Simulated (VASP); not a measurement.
Write the native input for VASP 6.6.1 that does the following.

```
Task                   : single point
Functional             : PBEsol
Potentials or basis    : VASP PAW PBE potentials, release 64 (O_h, C_h, S)
Cutoff                 : 1000 eV
k mesh                 : 1 × 1 × 1
Occupations            : fermi-dirac, width 0.05 eV
Spin                   : no spin polarisation
Dipole correction      : no
Further INCAR settings : LREAL = Auto; ALGO = Normal; EDIFF = 1e-06; NBANDS = 120
```

The structure of CSO lies in POSCAR:

```
CSO
1.0
    9.2707840000      0.0000000000      0.0000000000
    0.0000000000      9.2707840000      0.0000000000
    0.0000000000      0.0000000000      9.2707840000
O C S
12 12 12
Direct
    0.0214652828      0.3485465738      0.2356758609
    0.8136744422     -0.0304397125      0.3678869015
    0.3771417822      0.1367306152      0.6432249959
    0.5514636087      0.8365743393      0.6354047295
    0.1235170618      1.0737171743      0.3891903856
    0.6720035760      0.7646386757     -0.0116818599
    0.4712114962      0.5340109315      0.5230194124
    0.7156352688      0.4671988906      0.7271121838
    0.1039178564      0.1124068903      0.9292094390
    0.6191925084      0.4480635079      0.2665470364
   -0.0538034324      0.6835128507      0.2266474982
    0.6806004756      0.2060235682      0.5019640194
    0.0196423517      0.3870546439      0.3538212086
    0.8039018059      0.0345709705      0.2627501622
    0.4271267673      0.1623055828      0.7526655782
    0.6767280955      0.8219801044      0.6442928667
    0.1340555448      0.9792159973      0.4747494926
    0.5804794934      0.7980339095      0.0594448107
    0.4328544382      0.5523157481      0.6409921750
    0.7785749296      0.4574154678      0.8346327560
    0.1238622321     -0.0106787085      0.9405784883
    0.5298041676      0.3621700171      0.2903745789
    0.0659275418      0.6583046267      0.2435716332
    0.7567536899      0.1842778345      0.5971016044
    0.0223389953      0.4291438567      0.5193088308
    0.7973651419      0.1465248247      0.1363962314
    0.4890956364      0.1884845985      0.9106781045
    0.8425716746      0.7906019599      0.6696844625
    0.1736422723      0.8468647312      0.5686358349
    0.4674146221      0.8367792843      0.1792081446
    0.3835166476      0.5742556401      0.8056276578
    0.8654068523      0.4371474948      0.9813625255
    0.1469886473     -0.1835874938      0.9410746707
    0.4095554378      0.2529020199      0.3007512633
    0.2335509057      0.6162585602      0.2599995858
    0.8559470267      0.1437203153      0.7294097241
```

The input as run:

INCAR

```
SYSTEM = CSO
PREC = Accurate ; ENCUT = 1000
EDIFF = 1E-6 ; ISMEAR = -1
SIGMA = 0.05 ; LREAL = Auto
LASPH = .True. ; NELM = 120
ALGO = Normal ; ISIF = 2
LWAVE = .False. ; LCHARG = .True.
GGA = PS ; LELF = .True.
LVHAR = .True. ; NBANDS = 120
GGA_COMPAT = .False.
```

KPOINTS

```
Automatic mesh
0
Gamma
  1 1 1
  0 0 0
```

Potentials or basis: VASP PAW PBE potentials, release 64 (O_h, C_h, S).

Launch:

```bash
$ cat potpaw_PBE.64/O_h/POTCAR potpaw_PBE.64/C_h/POTCAR potpaw_PBE.64/S/POTCAR > POTCAR
$ mpirun -np 1 vasp_gam > vasp.out
```

It gave:

```yaml
Pressure: 1.2 GPa
Largest_force: 5.779 eV/Å
Band_gap_on_the_k_mesh: 3.95 eV
```

Caveat: the k points lie up to 0.68 Å⁻¹ apart; the atoms stand as in a frame of molecular dynamics; the PAW data sets were made with another functional, which shifts forces and pressure a little.

Wall time 4.2 min on 1 thread of Intel(R) Xeon(R) 6975P-C (Granite Rapids), on a shared host, peak memory 1.5 GiB.
